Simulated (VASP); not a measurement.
Ag: single point with PBE

Ag:

```
Ag
1.0
     0.00000    2.30688    2.07360
     2.30688    0.00000    2.07360
     2.30688    2.30688    0.00000
Ag
1
Direct
  0.00000 0.00000 0.00000
```

This cell differs from its parent crystal: strain +0.1125 x Voigt [1, 1, 0, 0, 0, 0].

```json
{
  "Program": "VASP 6.6.1",
  "Task": "single point",
  "Functional": "PBE",
  "Potentials or basis": "VASP PAW PBE potentials, release 64 (Ag)",
  "Cutoff": "520 eV",
  "k mesh": "24 × 24 × 24",
  "Occupations": "gaussian, width 0.15 eV",
  "Spin": "no spin polarisation",
  "Dipole correction": "no",
  "Further INCAR settings": "ALGO = Fast; EDIFF = 1e-07; NBANDS = 12"
}
```

The pressure is -10.3 GPa and the band gap on the k mesh is zero (an odd number of electrons rules out a gap without spin polarisation).

Stress tensor (GPa, compression positive):
```
-10.55   0.00   0.00
  0.00 -10.55   0.00
  0.00   0.00  -9.81
```

Levels at points of the mesh, in eV from the Fermi level:
```csv
k point,band 4,band 5,band 6,band 7,band 8,band 9
"(0.00, 0.00, 0.00)",-3.82,-3.68,-3.28,15.35,17.18,17.18
"(0.50, 0.00, 0.00)",-3.05,-2.85,0.21,2.37,13.77,14.12
"(0.50, 0.50, 0.00)",-2.80,-2.80,2.86,6.44,8.27,8.27
"(0.50, 0.00, 0.50)",-2.98,-2.71,1.32,4.21,9.93,10.05
```

Wall time 69 s on 1 thread of Intel(R) Xeon(R) 6975P-C (Granite Rapids), with other jobs on the host, peak memory 0.36 GiB.

Caveat: the cell differs from its parent crystal (strain +0.1125 x Voigt [1, 1, 0, 0, 0, 0]); the cell stands under tension.
